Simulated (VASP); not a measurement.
# Au (Pm-3m) in VASP: notebook

Au is run at these levels: PBE; tasks: single point.

Everything below comes from runs of VASP 6.6.1. Logs are shortened: lines on timing, memory, paths and dates and some standing lists are left out, and cuts for length are marked.

### 1 The cell of the first run

The structure is cubic, space group Pm-3m (No. 221). Conventional cell: a = 2.730 Å, b = 2.730 Å, c = 2.730 Å, α = 90.00°, β = 90.00°, γ = 90.00°. Within 3.6 Å of Au (site symmetry m-3m) lie 6 Au at 2.73 Å.

This isn't the form of Au at room conditions, which is fcc.

### 2 Single point, PBE

Contents of INCAR:

```
ALGO = Normal
EDIFF = 1E-6
ENCUT = 500
GGA = PE
GGA_COMPAT = F
ISIF = 2
ISMEAR = 0
LASPH = T
LCHARG = F
LREAL = F
LWAVE = F
NBANDS = 12
NELM = 120
PREC = Accurate
SIGMA = 0.1
```

Contents of KPOINTS:

```
k-points
0
Gamma
  16 16 16
```

Contents of POSCAR:

```
Au
1.0
    2.7299031391      0.0000000000      0.0000000000
    0.0000000000      2.7299031391      0.0000000000
    0.0000000000      0.0000000000      2.7299031391
Au
1
Direct
    0.0000000000      0.0000000000      0.0000000000
```

Potentials or basis: VASP PAW PBE potentials, release 64 (Au).

Command:

```sh
cat potpaw_PBE.64/Au/POTCAR > POTCAR
mpirun -np 1 vasp_std > vasp.out
```

OUTCAR:

```text
EDIFF = 1E-6
   ENCUT = 500
   GGA = PE
   ISIF = 2
   ISMEAR = 0
   LASPH = T
   LREAL = F
   NELM = 120
   PREC = Accurate

 ion  position               nearest neighbor table
   1  0.000  0.000  0.000-

  LATTYP: Found a simple cubic cell.
 ALAT       =     2.7299031391

  Lattice vectors:

 A1 = (   2.7299031391,   0.0000000000,   0.0000000000)
 A2 = (   0.0000000000,   2.7299031391,   0.0000000000)
 A3 = (   0.0000000000,   0.0000000000,   2.7299031391)

Analysis of symmetry for initial positions (statically):
=====================================================================
 Subroutine PRICEL returns:
 Original cell was already a primitive cell.

 Routine SETGRP: Setting up the symmetry group for a
 simple cubic supercell.

 Subroutine GETGRP returns: Found 48 space group operations
 (whereof 48 operations were pure point group operations)
 out of a pool of 48 trial point group operations.

The static configuration has the point symmetry O_h .

Analysis of symmetry for dynamics (positions and initial velocities):
=====================================================================
 Subroutine PRICEL returns:
 Original cell was already a primitive cell.

 Routine SETGRP: Setting up the symmetry group for a
 simple cubic supercell.

 Subroutine GETGRP returns: Found 48 space group operations
 (whereof 48 operations were pure point group operations)
 out of a pool of 48 trial point group operations.

The dynamic configuration has the point symmetry O_h .

 Subroutine INISYM returns: Found 48 space group operations
 (whereof 48 operations are pure point group operations),
 and found     1 'primitive' translations

----------------------------------------------------------------------------------------

                                     Primitive cell

  volume of cell :      20.3443

  direct lattice vectors                    reciprocal lattice vectors
     2.729903139  0.000000000  0.000000000     0.366313363  0.000000000  0.000000000
     0.000000000  2.729903139  0.000000000     0.000000000  0.366313363  0.000000000
     0.000000000  0.000000000  2.729903139     0.000000000  0.000000000  0.366313363

  length of vectors
     2.729903139  2.729903139  2.729903139     0.366313363  0.366313363  0.366313363

  position of ions in fractional coordinates (direct lattice)
     0.000000000  0.000000000  0.000000000

  ion indices of the primitive-cell ions
   primitive index   ion index
                 1           1

----------------------------------------------------------------------------------------

 KPOINTS: k-points

Automatic generation of k-mesh.
 Grid dimensions read from file:
 generate k-points for:   16   16   16

 Generating k-lattice:

  Cartesian coordinates                     Fractional coordinates (reciprocal lattice)
     0.022894585  0.000000000  0.000000000     0.062500000  0.000000000  0.000000000
     0.000000000  0.022894585  0.000000000     0.000000000  0.062500000  0.000000000
     0.000000000  0.000000000  0.022894585     0.000000000  0.000000000  0.062500000

  Length of vectors
     0.022894585  0.022894585  0.022894585

  Shift w.r.t. Gamma in fractional coordinates (k-lattice)
     0.000000000  0.000000000  0.000000000

 Subroutine IBZKPT returns following result:
 ===========================================

 Found    165 irreducible k-points:

 Following reciprocal coordinates:
            Coordinates               Weight
  0.000000  0.000000  0.000000      1.000000
  0.062500  0.000000  0.000000      6.000000
  0.125000  0.000000  0.000000      6.000000
  0.187500  0.000000  0.000000      6.000000
  0.250000  0.000000  0.000000      6.000000
  0.312500  0.000000  0.000000      6.000000
[... 16 lines left out ...]
  0.437500  0.125000  0.000000     24.000000
  0.500000  0.125000  0.000000     12.000000
 [... further k-points ...]
   k-points           NKPTS =    165   k-points in BZ     NKDIM =    165   number of bands    NBANDS=     12
   number of dos      NEDOS =    301   number of ions     NIONS =      1
   total plane-waves  NPLWV =   8000
   dimension x,y,z NGX =    20 NGY =   20 NGZ =   20
   dimension x,y,z NGXF=    40 NGYF=   40 NGZF=   40
   ions per type =               1
   NGX,Y,Z   is equivalent  to a cutoff of  12.18, 12.18, 12.18 a.u.
   NGXF,Y,Z  is equivalent  to a cutoff of  24.36, 24.36, 24.36 a.u.
 SYSTEM =  unknown system
   PREC   = accura    normal or accurate (medium, high low for compatibility)
   ISTART =      0    job   : 0-new  1-cont  2-samecut
   ICHARG =      2    charge: 1-file 2-atom 10-const
   ISPIN  =      1    spin polarized calculation?
   LNONCOLLINEAR =      F non collinear calculations
   LSORBIT =      F    spin-orbit coupling
   LASPH  =      T    aspherical Exc in radial PAW
   ENCUT  =  500.0 eV  36.75 Ry    6.06 a.u.   4.98  4.98  4.98*2*pi/ulx,y,z
   NELM   =    120;   NELMIN=  2; NELMDL= -5     # of ELM steps
   EDIFF  = 0.1E-05   stopping-criterion for ELM
   LREAL  =      F    real-space projection
   EDIFFG = 0.1E-04   stopping-criterion for IOM
   NSW    =      0    number of steps for IOM
   IBRION =     -1    ionic relax: 0-MD 1-quasi-New 2-CG
   NFREE  =      0    steps in history (QN), initial steepest desc. (CG)
   ISIF   =      2    stress and relaxation
   ISYM   =      2    0-nonsym 1-usesym 2-fastsym
   POTIM  = 0.5000    time-step for ionic-motion
   TEBEG  =    0.0;   TEEND  =   0.0 temperature during run
   PSTRESS=    0.0 pullay stress
   NELECT =      11.0000    total number of electrons
   NUPDOWN=      -1.0000    fix difference up-down
   EMIN   =  10.00;   EMAX   =-10.00  energy-range for DOS
   EFERMI =   0.00;   METHOD = LEGACY
   ISMEAR =     0;   SIGMA  =   0.10  broadening in eV -4-tet -1-fermi 0-gaus
   EFERMI_NEDOS =   21; number of points for ismear=-14 and -15
   IALGO  =     38    algorithm
   IMIX   =      4    mixing-type and parameters
     AMIX     =   0.40;   BMIX     =  1.00
     AMIX_MAG =   1.60;   BMIX_MAG =  1.00
  volume/ion in A,a.u.               =      20.34       137.29
  Fermi-wavevector in a.u.,A,eV,Ry     =   1.333701  2.520330 24.201478  1.778758
  Thomas-Fermi vector in A             =   2.462539
   LORBIT       =      0    0 simple, 1 ext, 2 COOP (PROOUT), +10 PAW based schemes
   GGA     = PE    functional components
   LHFCALC =     F    Hartree Fock is set to
   AEXX    =    0.0000 exact exchange contribution
   IVDW    =     0    specifies the selected vdW correction
   LEPSILON=     F    determine dielectric tensor
   LRPA    =     F    only Hartree local field effects (RPA)
 non-spin polarized calculation
 Gauss-broadening in eV      SIGMA  =   0.10
  energy-cutoff  :      500.00
  volume of cell :       20.34
 maximum number of plane-waves:       552
 NGX is ok and might be reduce to    20

 number of electron      10.9999996 magnetization

 Free energy of the ion-electron system (eV)
  ---------------------------------------------------
  ext. energy  EPLUGINS =         0.00000000
  ---------------------------------------------------
  free energy    TOTEN  =        -3.02198661 eV

  energy without entropy =       -3.02094715  energy(sigma->0) =       -3.02146688

 E-fermi :   6.4808     XC(G=0): -11.5391

 val. band max:        6.4088575569   @ k =   0.3750   0.3125   0.1250
 cond. band min:       6.5324366047   @ k =   0.4375   0.1875   0.0000
 fundamental gap:      0.1235790478
 Fermi energy:         6.4807856503

 k-point     1 :       0.0000    0.0000    0.0000
  band No.  band energies     occupation
      1      -1.3737      2.00000
      2       0.8028      2.00000
      3       0.8028      2.00000
      4       5.1039      2.00000
      5       5.1039      2.00000
      6       5.1039      2.00000
      7      20.4936      0.00000
      8      20.4936      0.00000
      9      20.4936      0.00000
     10      25.4016      0.00000
     11      27.8581      0.00000
     12      27.8581      0.00000

 k-point     2 :       0.0625    0.0000    0.0000
  band No.  band energies     occupation
      1      -1.2769      2.00000
      2       0.8175      2.00000
      3       0.8784      2.00000
      4       5.0386      2.00000
      5       5.0386      2.00000
      6       5.1091      2.00000
      7      19.6805      0.00000
      8      20.6528      0.00000
      9      20.6528      0.00000
     10      25.8719      0.00000
     11      27.5148      0.00000
     12      28.3263      0.00000

 k-point     3 :       0.1250    0.0000    0.0000
  band No.  band energies     occupation
      1      -1.0052      2.00000
      2       0.8599      2.00000
      3       1.1156      2.00000
      4       4.8577      2.00000
      5       4.8577      2.00000
      6       5.1240      2.00000
      7      18.0133      0.00000
      8      21.1109      0.00000
      9      21.1109      0.00000
     10      26.3348      0.00000
     11      26.7002      0.00000
     12      29.8859      0.00000
[... 286 lines left out ...]
 k-point    23 :       0.4375    0.1250    0.0000
  band No.  band energies     occupation
      1       0.9518      2.00000
      2       1.5477      2.00000
      3       2.9625      2.00000
      4       3.7159      2.00000
      5       5.0159      2.00000
      6       6.0490      2.00000
      7       9.6861      0.00000
      8      22.1938      0.00000
      9      23.4991      0.00000
     10      25.1092      0.00000
     11      26.1826      0.00000
     12      31.4015      0.00000

 k-point    24 :       0.5000    0.1250    0.0000
  band No.  band energies     occupation
      1       1.0076      2.00000
      2       1.5806      2.00000
      3       2.9135      2.00000
      4       3.6676      2.00000
      5       5.0220      2.00000
      6       6.8946      0.00000
      7       8.7280      0.00000
      8      22.6699      0.00000
      9      23.2937      0.00000
     10      24.5772      0.00000
     11      26.5412      0.00000
     12      31.0265      0.00000

 [... further k-points ...]

------------------------ aborting loop because EDIFF is reached ----------------------------------------

  FORCE on cell =-STRESS in cart. coord.  units (eV):
  Direction    XX          YY          ZZ          XY          YZ          ZX
  --------------------------------------------------------------------------------------
  -------------------------------------------------------------------------------------
  Total        0.2683398      0.2683398      0.2683398     -0.0000000     -0.0000000      0.0000000
  in kB       21.1326477     21.1326477     21.1326477     -0.0000000     -0.0000000      0.0000000
  external PRESSURE =      21.1326477 kB  Pullay stress =       0.0000000 kB

 VOLUME and BASIS-vectors are now :
 -----------------------------------------------------------------------------
  energy-cutoff  :      500.00
  volume of cell :       20.34
      direct lattice vectors                 reciprocal lattice vectors
     2.729903139  0.000000000  0.000000000     0.366313363  0.000000000  0.000000000
     0.000000000  2.729903139  0.000000000     0.000000000  0.366313363  0.000000000
     0.000000000  0.000000000  2.729903139     0.000000000  0.000000000  0.366313363

 POSITION                                       TOTAL-FORCE (eV/Angst)
 -----------------------------------------------------------------------------------
      0.00000      0.00000      0.00000         0.000000      0.000000      0.000000
 -----------------------------------------------------------------------------------
    total drift:                                0.000000      0.000000      0.000000

  FREE ENERGIE OF THE ION-ELECTRON SYSTEM (eV)
  ---------------------------------------------------
  free  energy   TOTEN  =        -3.0219866065 eV

  energy  without entropy=       -3.0209471495  energy(sigma->0) =       -3.02146688
```

It took 23 s on 1 thread of Intel Xeon (Emerald Rapids), shared host; peak memory 0.15 GiB.

What came out:

```yaml
Free_energy: -3.0220 eV
Pressure: 2.1 GPa
Band_gap_on_the_k_mesh: zero (an odd number of electrons rules out a gap without spin polarisation)
```

Caveat: spin-orbit coupling is left out, which moves the levels of the heavy elements.

### 3 Single point, PBE

This run uses another cell than the first one, of 20.76 Å³/atom.

Contents of INCAR:

```
PREC = Accurate ; ENCUT = 500
EDIFF = 1E-6 ; ISMEAR = 0
SIGMA = 0.1 ; LREAL = F
LASPH = T ; NELM = 120
ALGO = Normal ; ISIF = 2
LWAVE = F ; LCHARG = F
GGA = PE ; NBANDS = 12
GGA_COMPAT = F
```

Contents of KPOINTS:

```
regular mesh
0
Gamma
  16 16 16
```

Contents of POSCAR:

```
Au
1.0
    2.7483489901      0.0000000000      0.0000000000
    0.0000000000      2.7483489901      0.0000000000
    0.0000000000      0.0000000000      2.7483489901
Au
1
Direct
    0.0000000000      0.0000000000      0.0000000000
```

Potentials or basis: VASP PAW PBE potentials, release 64 (Au).

Command:

```sh
cat potpaw_PBE.64/Au/POTCAR > POTCAR
mpirun -np 1 vasp_std > vasp.out
```

OUTCAR:

```text
PREC = Accurate
   ENCUT = 500
   EDIFF = 1E-6
   ISMEAR = 0
   LREAL = F
   LASPH = T
   NELM = 120
   ISIF = 2
   GGA = PE

 ion  position               nearest neighbor table
   1  0.000  0.000  0.000-

  LATTYP: Found a simple cubic cell.
 ALAT       =     2.7483489901

  Lattice vectors:

 A1 = (   2.7483489901,   0.0000000000,   0.0000000000)
 A2 = (   0.0000000000,   2.7483489901,   0.0000000000)
 A3 = (   0.0000000000,   0.0000000000,   2.7483489901)

Analysis of symmetry for initial positions (statically):
=====================================================================
 Subroutine PRICEL returns:
 Original cell was already a primitive cell.

 Routine SETGRP: Setting up the symmetry group for a
 simple cubic supercell.

 Subroutine GETGRP returns: Found 48 space group operations
 (whereof 48 operations were pure point group operations)
 out of a pool of 48 trial point group operations.

The static configuration has the point symmetry O_h .

Analysis of symmetry for dynamics (positions and initial velocities):
=====================================================================
[... 168 lines left out ...]
      4       4.8316      2.00000
      5       4.8316      2.00000
      6       4.8316      2.00000
      7      20.1120      0.00000
      8      20.1120      0.00000
      9      20.1120      0.00000
     10      24.9201      0.00000
     11      27.3533      0.00000
     12      27.3533      0.00000
[... 331 lines left out ...]
 k-point    24 :       0.5000    0.1250    0.0000
  band No.  band energies     occupation
      1       0.8627      2.00000
      2       1.4243      2.00000
      3       2.7284      2.00000
      4       3.4482      2.00000
      5       4.7530      2.00000
      6       6.6831      0.00000
      7       8.3684      0.00000
      8      22.3343      0.00000
      9      22.8307      0.00000
     10      24.2031      0.00000
     11      26.0448      0.00000
     12      30.5229      0.00000

 [... further k-points ...]

------------------------ aborting loop because EDIFF is reached ----------------------------------------

  FORCE on cell =-STRESS in cart. coord.  units (eV):
  Direction    XX          YY          ZZ          XY          YZ          ZX
  --------------------------------------------------------------------------------------
  -------------------------------------------------------------------------------------
  Total       -0.0210823     -0.0210823     -0.0210823     -0.0000000      0.0000000     -0.0000000
  in kB       -1.6270983     -1.6270983     -1.6270983     -0.0000000      0.0000000     -0.0000000
  external PRESSURE =      -1.6270983 kB  Pullay stress =       0.0000000 kB

 VOLUME and BASIS-vectors are now :
 -----------------------------------------------------------------------------
  energy-cutoff  :      500.00
  volume of cell :       20.76
      direct lattice vectors                 reciprocal lattice vectors
     2.748348990  0.000000000  0.000000000     0.363854810  0.000000000  0.000000000
     0.000000000  2.748348990  0.000000000     0.000000000  0.363854810  0.000000000
     0.000000000  0.000000000  2.748348990     0.000000000  0.000000000  0.363854810

 POSITION                                       TOTAL-FORCE (eV/Angst)
 -----------------------------------------------------------------------------------
      0.00000      0.00000      0.00000         0.000000      0.000000      0.000000
 -----------------------------------------------------------------------------------
    total drift:                                0.000000      0.000000      0.000000

  FREE ENERGIE OF THE ION-ELECTRON SYSTEM (eV)
  ---------------------------------------------------
  free  energy   TOTEN  =        -3.0247200649 eV

  energy  without entropy=       -3.0238472693  energy(sigma->0) =       -3.02428367
```

stdout:

```text
POSCAR found type information on POSCAR Au
 POSCAR found :  1 types and       1 ions
 scaLAPACK will be used
 LDA part: xc-table for (Slater+PW92), standard interpolation
 POSCAR, INCAR and KPOINTS ok, starting setup
 FFT: planning ... GRIDC
 FFT: planning ... GRID_SOFT
 FFT: planning ... GRID
 WAVECAR not read
 entering main loop
```

It took 38 s on 1 thread of Intel Xeon 8481C, shared host; peak memory 0.15 GiB.

What came out:

* Free energy: -3.0247 eV
* Pressure: -0.2 GPa
* Band gap on the k mesh: zero (an odd number of electrons rules out a gap without spin polarisation)

Caveat: spin-orbit coupling is left out, which moves the levels of the heavy elements.

### 4 Single point, PBE

This run uses another cell than the first one, of 21.17 Å³/atom.

Contents of INCAR:

```
ALGO = Normal
EDIFF = 1E-6
ENCUT = 500
GGA = PE
GGA_COMPAT = F
ISIF = 2
ISMEAR = 0
LASPH = T
LCHARG = F
LREAL = F
LWAVE = F
NBANDS = 12
NELM = 120
PREC = Accurate
SIGMA = 0.1
```

Contents of KPOINTS:

```
k-points
0
Gamma
  16 16 16
```

Contents of POSCAR:

```
Au
1.0
    2.7665505072      0.0000000000      0.0000000000
    0.0000000000      2.7665505072      0.0000000000
    0.0000000000      0.0000000000      2.7665505072
Au
1
Direct
    0.0000000000      0.0000000000      0.0000000000
```

Command:

```sh
cat potpaw_PBE.64/Au/POTCAR > POTCAR
mpirun -np 1 vasp_std > vasp.out
```

Wall time 14 s (1 thread of Intel Xeon 8481C, shared host); peak memory 0.15 GiB.

Results (log left out):

- Free energy: -3.0219 eV
- Pressure: -2.2 GPa
- Band gap on the k mesh: zero (an odd number of electrons rules out a gap without spin polarisation)

Levels at points of the mesh, in eV from the Fermi level:
| k point | band 1 | band 2 | band 3 | band 4 | band 5 | band 6 | band 7 | band 8 | band 9 | band 10 |
| --- | --- | --- | --- | --- | --- | --- | --- | --- | --- | --- |
| (0.00, 0.00, 0.00) | -7.55 | -5.44 | -5.44 | -1.41 | -1.41 | -1.41 | 13.76 | 13.76 | 13.76 | 18.47 |
| (0.50, 0.00, 0.00) | -5.53 | -5.06 | -2.78 | -2.78 | -1.29 | -0.30 | 1.98 | 16.33 | 18.34 | 18.77 |
| (0.50, 0.50, 0.00) | -5.37 | -4.73 | -2.54 | -2.54 | -0.32 | 3.88 | 3.88 | 6.22 | 11.37 | 20.41 |
| (0.50, 0.50, 0.50) | -4.73 | -4.73 | -4.73 | -0.23 | -0.23 | 8.35 | 8.35 | 8.35 | 10.24 | 11.81 |

Caveat: spin-orbit coupling is left out, which moves the levels of the heavy elements.

### 5 The runs side by side

| cell | gap on the mesh (eV) | pressure (GPa) |
| --- | --- | --- |
| a = 2.730 Å, 1 atom | none | 2.1 |
| a = 2.748 Å, 1 atom | none | -0.2 |
| a = 2.767 Å, 1 atom | none | -2.2 |

Alike in all rows: task single point; level PBE; potentials or basis VASP PAW PBE potentials, release 64 (Au); no spin polarisation; k mesh 16 × 16 × 16; cutoff (eV) 500; smearing gaussian 0.1 eV.

Caveats: spin-orbit coupling is left out, which moves the levels of the heavy elements.

Absolute energies hang on the potentials; compare differences alone.

The gap in the log of VASP goes by the Fermi energy; the results here count the filled bands.